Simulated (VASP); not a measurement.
A run of VASP 6.6.1 is set up as follows.

Contents of INCAR:

```
ALGO = Normal ; DIPOL = 0.5 0.5 0.500
EDIFF = 1E-6 ; ENCUT = 400
GGA = PE ; GGA_COMPAT = False
IDIPOL = 3 ; ISIF = 2
ISMEAR = 0 ; IVDW = 12
LASPH = True ; LCHARG = False
LDIPOL = True ; LREAL = False
LWAVE = False ; NBANDS = 17
NELM = 120 ; NELMDL = -8
PREC = Accurate ; SIGMA = 0.02
```

KPOINTS

```
k-points
0
Gamma
  9 9 1
```

File POSCAR:

```
BiSb
1.0
    4.2700000000      0.0000000000      0.0000000000
   -2.1350000000      3.6979284742      0.0000000000
    0.0000000000      0.0000000000     28.0000000000
Sb Bi
1 1
Direct
    0.3333333333      0.6666666667      0.5195000000
    0.6666666667      0.3333333333      0.4805000000
```

Potentials or basis: VASP PAW PBE potentials, release 64 (Sb, Bi_d).

The run is started by

```sh
$ cat potpaw_PBE.64/Sb/POTCAR potpaw_PBE.64/Bi_d/POTCAR > POTCAR
$ mpirun -np 1 vasp_std > vasp.out
```

**Question.** What does it give for the dispersion energy per atom?

**Answer.** -0.226 eV.

**Question.** Estimate the band gap on the k mesh.

**Answer.** 0.14 eV (least direct gap 0.28 eV).

**Question.** Estimate the largest force.

**Answer.** 4.009 eV/Å.

Forces in eV/Å, atoms in the order of the input:
```
Sb   0.000  0.000  4.009
Bi   0.000  0.000 -4.009
```

Caveat: spin-orbit coupling is left out, which moves the levels of the heavy elements.

The PBE+D3(BJ) single point behind this (2 atoms in its input) took 1.7 min of wall time on one MPI rank of Intel Xeon 8481C. The host was shared with other jobs.
